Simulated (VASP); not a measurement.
HfNb2Si2O2:

```xyz
7
Lattice="-2.0483 2.0483 5.9886 2.0483 -2.0483 5.9886 2.0483 2.0483 -5.9886" Properties=species:S:1:pos:R:3 pbc="T T T"
Hf    0.0000    0.0000    0.0000
Nb    0.0000    2.0483    2.9943
Nb    2.0483    0.0000    2.9943
Si    0.0000    0.0000    7.1245
Si    0.0000    0.0000    4.8528
O     0.0000    0.0000    9.8256
O     0.0000    0.0000    2.1516
```

The cell was generated, and may not be a known phase.

- Program: VASP 6.6.1
- Task: relaxation of cell and atoms
- Functional: PBE
- Potentials or basis: VASP PAW PBE potentials, release 64 (Hf_pv, Nb_sv, Si, O)
- Cutoff: 600 eV
- k mesh: 6 × 6 × 6
- Occupations: gaussian, width 0.1 eV
- Spin: no spin polarisation

At the start: pressure -0.5 GPa; volume 14.36 Å³/atom.

Task: Where does the relaxation end?

Result: Over 5 steps the energy falls by 2.3 meV/atom and the volume is 14.34 Å³/atom (-0.2 %); space group I4/mmm (No. 139, to 0.1 Å) before and after.

Step by step:
```
step  energy change (eV)  largest force (eV/Å)  pressure (GPa)  volume (Å³)
   1              0.0000                0.4084           -0.50       100.50
   2             -0.0124                0.1613            0.83        99.85
   3             -0.0127                0.1162            1.06        99.74
   4             -0.0140                0.0799           -0.77       100.82
   5             -0.0158                0.0233            0.01       100.35
```

Final structure:
```
Hf Nb Si O
1.0
    -2.04908    2.04908    5.97487
     2.04908   -2.04908    5.97487
     2.04908    2.04908   -5.97487
Hf Nb Si O
1 2 2 2
Cartesian
  0.0000 0.0000 0.0000
  0.0000 2.0491 2.9874
  2.0491 0.0000 2.9874
  0.0000 0.0000 7.1197
  0.0000 0.0000 4.8300
  0.0000 0.0000 9.8350
  0.0000 0.0000 2.1148
```

Time and hardware: the PBE cell relaxation behind this (7 atoms in its input) needed 16 min of wall time on one MPI rank of Intel Xeon Platinum 8488C (Sapphire Rapids). Launch command: `mpirun -np 1 vasp_std > vasp.out`. The host was shared with other jobs, which can slow a run.
